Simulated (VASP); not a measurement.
# CoPtO2 (R-3m) in VASP: a series of runs

The runs below take CoPtO2 through single point, with PBE.

Program: VASP 6.6.1. These are calculated values, not measurements. Logs are shortened: lines on timing, memory, paths and dates and some standing lists are left out, and cuts for length are marked.

**1. The cell of the first run**

It takes space group R-3m (No. 166, trigonal). Conventional cell: a = 2.825 Å, b = 2.825 Å, c = 17.818 Å, α = 90.00°, β = 90.00°, γ = 120.00°. Co (site symmetry -3m) has 6 O at 1.90 Å within 2.5 Å. Pt (site symmetry -3m) has 2 O at 2.00 Å within 2.6 Å. O (site symmetry 3m) has 3 Co at 1.90 Å and 1 Pt at 2.00 Å and 3 O at 2.53 Å within 2.6 Å.

**2. Single point, PBE**

Contents of INCAR:

```
  PREC = Accurate
  ENCUT = 520
  EDIFF = 1E-7
  ISMEAR = 0
  SIGMA = 0.1
  LREAL = F
  LASPH = T
  NELM = 100
  ALGO = Normal
  ISIF = 2
  LWAVE = F
  LCHARG = T
  GGA = PE
  LELF = T
  LVHAR = T
  NBANDS = 24
```

Contents of KPOINTS:

```
Automatic mesh
0
Gamma
  15 15 15
```

Contents of POSCAR:

```
CoPtO2
1.0
    1.4122699170      0.8153744170      5.9393891090
   -1.4122699170      0.8153744170      5.9393891090
    0.0000000000     -1.6307488340      5.9393891090
Co Pt O
1 1 2
Direct
    0.5000000000      0.5000000000      0.5000000000
    0.0000000000      0.0000000000      0.0000000000
    0.8877559700      0.8877559700      0.8877559700
    0.1122440300      0.1122440300      0.1122440300
```

Potentials or basis: VASP PAW PBE potentials, release 64 (Co, Pt, O).

The run is started by

```console
$ cat potpaw_PBE.64/Co/POTCAR potpaw_PBE.64/Pt/POTCAR potpaw_PBE.64/O/POTCAR > POTCAR
$ mpirun -np 1 vasp_std > vasp.out
```

OUTCAR:

```text
PREC = Accurate
   ENCUT = 520
   EDIFF = 1E-7
   ISMEAR = 0
   LREAL = F
   LASPH = T
   NELM = 100
   ISIF = 2
   GGA = PE

 ion  position               nearest neighbor table
   1  0.500  0.500  0.500-   4 1.90   4 1.90   3 1.90   3 1.90   4 1.90   3 1.90
   2  0.000  0.000  0.000-   3 2.00   4 2.00
   3  0.888  0.888  0.888-   1 1.90   1 1.90   1 1.90   2 2.00
   4  0.112  0.112  0.112-   1 1.90   1 1.90   1 1.90   2 2.00

  LATTYP: Found a trigonal (rhomboedric) cell.
 ALAT       =     6.1591951379
 COS(alpha) =     0.8948480128

  Lattice vectors:

 A1 = (   1.4122699170,   0.8153744170,   5.9393891090)
 A2 = (  -1.4122699170,   0.8153744170,   5.9393891090)
 A3 = (   0.0000000000,  -1.6307488340,   5.9393891090)

Analysis of symmetry for initial positions (statically):
=====================================================================
 Subroutine PRICEL returns:
 Original cell was already a primitive cell.

 Routine SETGRP: Setting up the symmetry group for a
 trigonal (rhombohedral) supercell.

 Subroutine GETGRP returns: Found 12 space group operations
 (whereof 12 operations were pure point group operations)
 out of a pool of 12 trial point group operations.

The static configuration has the point symmetry D_3d.

Analysis of symmetry for dynamics (positions and initial velocities):
=====================================================================
 Subroutine PRICEL returns:
 Original cell was already a primitive cell.

 Routine SETGRP: Setting up the symmetry group for a
 trigonal (rhombohedral) supercell.

 Subroutine GETGRP returns: Found 12 space group operations
 (whereof 12 operations were pure point group operations)
 out of a pool of 12 trial point group operations.

The dynamic configuration has the point symmetry D_3d.

 Subroutine INISYM returns: Found 12 space group operations
 (whereof 12 operations are pure point group operations),
 and found     1 'primitive' translations

----------------------------------------------------------------------------------------

                                     Primitive cell

  volume of cell :      41.0363

  direct lattice vectors                    reciprocal lattice vectors
     1.412269917  0.815374417  5.939389109     0.354039971  0.204405072  0.056122495
    -1.412269917  0.815374417  5.939389109    -0.354039971  0.204405072  0.056122495
     0.000000000 -1.630748834  5.939389109     0.000000000 -0.408810145  0.056122495

  length of vectors
     6.159195138  6.159195138  6.159195138     0.412644482  0.412644482  0.412644482

  position of ions in fractional coordinates (direct lattice)
     0.500000000  0.500000000  0.500000000
     0.000000000  0.000000000  0.000000000
     0.887755970  0.887755970  0.887755970
     0.112244030  0.112244030  0.112244030

  ion indices of the primitive-cell ions
   primitive index   ion index
                 1           1
                 2           2
                 3           3
                 4           4

----------------------------------------------------------------------------------------

 KPOINTS: Automatic mesh

Automatic generation of k-mesh.
 Grid dimensions read from file:
 generate k-points for:   15   15   15

 Generating k-lattice:

  Cartesian coordinates                     Fractional coordinates (reciprocal lattice)
     0.023602665  0.013627005  0.003741500     0.066666667 -0.000000000  0.000000000
    -0.023602665  0.013627005  0.003741500    -0.000000000  0.066666667  0.000000000
     0.000000000 -0.027254010  0.003741500     0.000000000  0.000000000  0.066666667

  Length of vectors
     0.027509632  0.027509632  0.027509632

  Shift w.r.t. Gamma in fractional coordinates (k-lattice)
     0.000000000  0.000000000  0.000000000

 Subroutine IBZKPT returns following result:
 ===========================================

 Found    344 irreducible k-points:

 Following reciprocal coordinates:
            Coordinates               Weight
  0.000000  0.000000  0.000000      1.000000
  0.066667 -0.000000  0.000000      6.000000
  0.133333  0.000000  0.000000      6.000000
  0.200000  0.000000  0.000000      6.000000
  0.266667  0.000000  0.000000      6.000000
  0.333333 -0.000000 -0.000000      6.000000
[... 16 lines left out ...]
  0.133333  0.133333  0.000000      6.000000
  0.200000  0.133333  0.000000     12.000000
 [... further k-points ...]
   k-points           NKPTS =    344   k-points in BZ     NKDIM =    344   number of bands    NBANDS=     24
   number of dos      NEDOS =    301   number of ions     NIONS =      4
   total plane-waves  NPLWV = 110592
   dimension x,y,z NGX =    48 NGY =   48 NGZ =   48
   dimension x,y,z NGXF=    96 NGYF=   96 NGZF=   96
   ions per type =               1   1   2
   NGX,Y,Z   is equivalent  to a cutoff of  12.96, 12.96, 12.96 a.u.
   NGXF,Y,Z  is equivalent  to a cutoff of  25.91, 25.91, 25.91 a.u.
 SYSTEM =  unknown system
   PREC   = accura    normal or accurate (medium, high low for compatibility)
   ISTART =      0    job   : 0-new  1-cont  2-samecut
   ICHARG =      2    charge: 1-file 2-atom 10-const
   ISPIN  =      1    spin polarized calculation?
   LNONCOLLINEAR =      F non collinear calculations
   LSORBIT =      F    spin-orbit coupling
   LASPH  =      T    aspherical Exc in radial PAW
   ENCUT  =  520.0 eV  38.22 Ry    6.18 a.u.  11.45 11.45 11.45*2*pi/ulx,y,z
   NELM   =    100;   NELMIN=  2; NELMDL= -5     # of ELM steps
   EDIFF  = 0.1E-06   stopping-criterion for ELM
   LREAL  =      F    real-space projection
   EDIFFG = 0.1E-05   stopping-criterion for IOM
   NSW    =      0    number of steps for IOM
   IBRION =     -1    ionic relax: 0-MD 1-quasi-New 2-CG
   NFREE  =      0    steps in history (QN), initial steepest desc. (CG)
   ISIF   =      2    stress and relaxation
   ISYM   =      2    0-nonsym 1-usesym 2-fastsym
   POTIM  = 0.5000    time-step for ionic-motion
   TEBEG  =    0.0;   TEEND  =   0.0 temperature during run
   PSTRESS=    0.0 pullay stress
   NELECT =      31.0000    total number of electrons
   NUPDOWN=      -1.0000    fix difference up-down
   EMIN   =  10.00;   EMAX   =-10.00  energy-range for DOS
   EFERMI =   0.00;   METHOD = LEGACY
   ISMEAR =     0;   SIGMA  =   0.10  broadening in eV -4-tet -1-fermi 0-gaus
   EFERMI_NEDOS =   21; number of points for ismear=-14 and -15
   IALGO  =     38    algorithm
   IMIX   =      4    mixing-type and parameters
     AMIX     =   0.40;   BMIX     =  1.00
     AMIX_MAG =   1.60;   BMIX_MAG =  1.00
  volume/ion in A,a.u.               =      10.26        69.23
  Fermi-wavevector in a.u.,A,eV,Ry     =   1.490983  2.817550 30.246177  2.223031
  Thomas-Fermi vector in A             =   2.603696
   LORBIT       =      0    0 simple, 1 ext, 2 COOP (PROOUT), +10 PAW based schemes
   GGA     = PE    functional components
   LHFCALC =     F    Hartree Fock is set to
   AEXX    =    0.0000 exact exchange contribution
   IVDW    =     0    specifies the selected vdW correction
   LEPSILON=     F    determine dielectric tensor
   LRPA    =     F    only Hartree local field effects (RPA)
 non-spin polarized calculation
 Gauss-broadening in eV      SIGMA  =   0.10
  energy-cutoff  :      520.00
  volume of cell :       41.04
 maximum number of plane-waves:      1119
 NGX is ok and might be reduce to    48
   NGX = 23   NGY = 23   NGZ = 23

 number of electron      30.9999999 magnetization

 Free energy of the ion-electron system (eV)
  ---------------------------------------------------
  ext. energy  EPLUGINS =         0.00000000
  ---------------------------------------------------
  free energy    TOTEN  =       -26.42469125 eV

  energy without entropy =      -26.41856210  energy(sigma->0) =      -26.42162667

 E-fermi :   8.7589     XC(G=0): -12.6857

 val. band max:        8.7343871936   @ k =  -0.3333  -0.3333   0.1333
 cond. band min:       8.7646033425   @ k =  -0.2000   0.2000   0.0667
 fundamental gap:      0.0302161489
 Fermi energy:         8.7589293434

 k-point     1 :       0.0000    0.0000    0.0000
  band No.  band energies     occupation
      1     -12.8800      2.00000
      2     -10.9767      2.00000
      3      -0.9309      2.00000
      4       1.6969      2.00000
      5       2.2048      2.00000
      6       2.2048      2.00000
[... 16 lines left out ...]
     23      24.4212      0.00000
     24      26.1495      0.00000

 k-point     2 :       0.0667   -0.0000    0.0000
  band No.  band energies     occupation
      1     -12.8283      2.00000
      2     -10.9720      2.00000
      3      -0.8635      2.00000
      4       1.8242      2.00000
      5       2.0456      2.00000
      6       2.2297      2.00000
[... 16 lines left out ...]
     23      24.5377      0.00000
     24      25.5602      0.00000

 k-point     3 :       0.1333    0.0000    0.0000
  band No.  band energies     occupation
      1     -12.6781      2.00000
      2     -10.9597      2.00000
      3      -0.6739      2.00000
      4       1.7003      2.00000
      5       2.1725      2.00000
      6       2.3005      2.00000
[... 16 lines left out ...]
     23      24.3583      0.00000
     24      24.5708      0.00000
[... 514 lines left out ...]
 k-point    23 :       0.1333    0.1333    0.0000
  band No.  band energies     occupation
      1     -12.6678      2.00000
      2     -10.9769      2.00000
      3      -0.6267      2.00000
      4       1.6984      2.00000
      5       2.1923      2.00000
      6       2.2959      2.00000
[... 16 lines left out ...]
     23      24.2939      0.00000
     24      24.5812      0.00000

 k-point    24 :       0.2000    0.1333    0.0000
  band No.  band energies     occupation
      1     -12.5210      2.00000
      2     -10.9736      2.00000
      3      -0.4390      2.00000
      4       1.4838      2.00000
      5       2.3255      2.00000
      6       2.4884      2.00000
[... 16 lines left out ...]
     23      23.6079      0.00000
     24      24.1451      0.00000

 [... further k-points ...]

------------------------ aborting loop because EDIFF is reached ----------------------------------------

  FORCE on cell =-STRESS in cart. coord.  units (eV):
  Direction    XX          YY          ZZ          XY          YZ          ZX
  --------------------------------------------------------------------------------------
  -------------------------------------------------------------------------------------
  Total        1.5681713      1.5681713      1.6303921     -0.0000000     -0.0000000      0.0000000
  in kB       61.2260518     61.2260519     63.6553369     -0.0000000     -0.0000000      0.0000000
  external PRESSURE =      62.0358135 kB  Pullay stress =       0.0000000 kB

 VOLUME and BASIS-vectors are now :
 -----------------------------------------------------------------------------
  energy-cutoff  :      520.00
  volume of cell :       41.04
      direct lattice vectors                 reciprocal lattice vectors
     1.412269917  0.815374417  5.939389109     0.354039971  0.204405072  0.056122495
    -1.412269917  0.815374417  5.939389109    -0.354039971  0.204405072  0.056122495
     0.000000000 -1.630748834  5.939389109     0.000000000 -0.408810145  0.056122495

 POSITION                                       TOTAL-FORCE (eV/Angst)
 -----------------------------------------------------------------------------------
      0.00000      0.00000      8.90908        -0.000000      0.000000     -0.000000
      0.00000      0.00000      0.00000         0.000000      0.000000     -0.000000
      0.00000      0.00000     15.81818         0.000000     -0.000000      0.076898
      0.00000      0.00000      1.99998         0.000000      0.000000     -0.076898
 -----------------------------------------------------------------------------------
    total drift:                               -0.000000      0.000000     -0.000000

  FREE ENERGIE OF THE ION-ELECTRON SYSTEM (eV)
  ---------------------------------------------------
  free  energy   TOTEN  =       -26.4246912507 eV

  energy  without entropy=      -26.4185620982  energy(sigma->0) =      -26.42162667
```

Run time: 18 min. Hardware: 1 thread of Intel Xeon 6975P-C (Granite Rapids), shared host; peak memory 0.59 GiB.

What came out:

```
Free energy            : -26.4247 eV
Pressure               : 6.2 GPa
Largest force          : 0.077 eV/Å
Band gap on the k mesh : zero (an odd number of electrons rules out a gap without spin polarisation)
```

Forces on the atoms (eV/Å):
```
Co   0.000  0.000  0.000
Pt   0.000  0.000  0.000
O    0.000  0.000  0.077
O    0.000  0.000 -0.077
```

Stress tensor (GPa, compression positive):
```
6.12 0.00 0.00
0.00 6.12 0.00
0.00 0.00 6.37
```

Caveat: the cell stands under pressure; spin-orbit coupling is left out, which moves the levels of the heavy elements; an odd number of electrons without spin polarisation forces a metal; a magnetic or distorted state may lie lower; the run has no spin polarisation; semilocal functionals often make such compounds metallic where correlation or magnetic order opens a gap, which also shifts bond lengths.

**3. Single point, PBE**

Contents of INCAR:

```
SYSTEM = CoPtO2
PREC = Accurate ; ENCUT = 520
EDIFF = 1E-7 ; ISMEAR = 0
SIGMA = 0.1 ; LREAL = .False.
LASPH = .True. ; NELM = 100
ALGO = Normal ; ISIF = 2
LWAVE = .False. ; LCHARG = .True.
GGA = PE ; LELF = .True.
LVHAR = .True. ; NBANDS = 24
```

Contents of KPOINTS:

```
regular mesh
0
Gamma
  24 24 24
  0 0 0
```

POSCAR is that of step 2.

Potentials or basis: VASP PAW PBE potentials, release 64 (Co, Pt, O).

The run is started by

```console
$ cat potpaw_PBE.64/Co/POTCAR potpaw_PBE.64/Pt/POTCAR potpaw_PBE.64/O/POTCAR > POTCAR
$ mpirun -np 1 vasp_std > vasp.out
```

Wall time 63 min (1 thread of Intel Xeon 6975P-C (Granite Rapids), shared host); peak memory 1.4 GiB.

The run converged. Its results:

| Item | Value |
| --- | --- |
| Free energy | -26.4337 eV |
| Pressure | 6.2 GPa |
| Largest force | 0.086 eV/Å |
| Band gap on the k mesh | zero (an odd number of electrons rules out a gap without spin polarisation) |

Forces in eV/Å, atoms in the order of the input:
```
Co   0.000  0.000  0.000
Pt   0.000  0.000  0.000
O    0.000  0.000  0.086
O    0.000  0.000 -0.086
```

Levels at points of the mesh, in eV from the Fermi level:
```csv
k point,band 13,band 14,band 15,band 16,band 17,band 18,band 19,band 20
"(0.00, 0.00, 0.00)",-2.02,-1.69,-1.69,-1.61,1.78,1.78,2.70,5.48
"(0.50, 0.00, 0.00)",-1.33,-1.09,-0.03,0.96,1.24,1.24,2.43,7.04
"(0.50, 0.50, 0.00)",-1.33,-1.12,-0.03,0.09,1.67,2.15,2.43,7.70
"(0.50, 0.50, 0.50)",-1.95,-0.97,-0.82,-0.82,1.35,1.35,3.91,4.47
```

Caveat: the cell stands under pressure; spin-orbit coupling is left out, which moves the levels of the heavy elements; an odd number of electrons without spin polarisation forces a metal; a magnetic or distorted state may lie lower; the run has no spin polarisation; semilocal functionals often make such compounds metallic where correlation or magnetic order opens a gap, which also shifts bond lengths.

The gap in the log of VASP goes by the Fermi energy; the results here count the filled bands.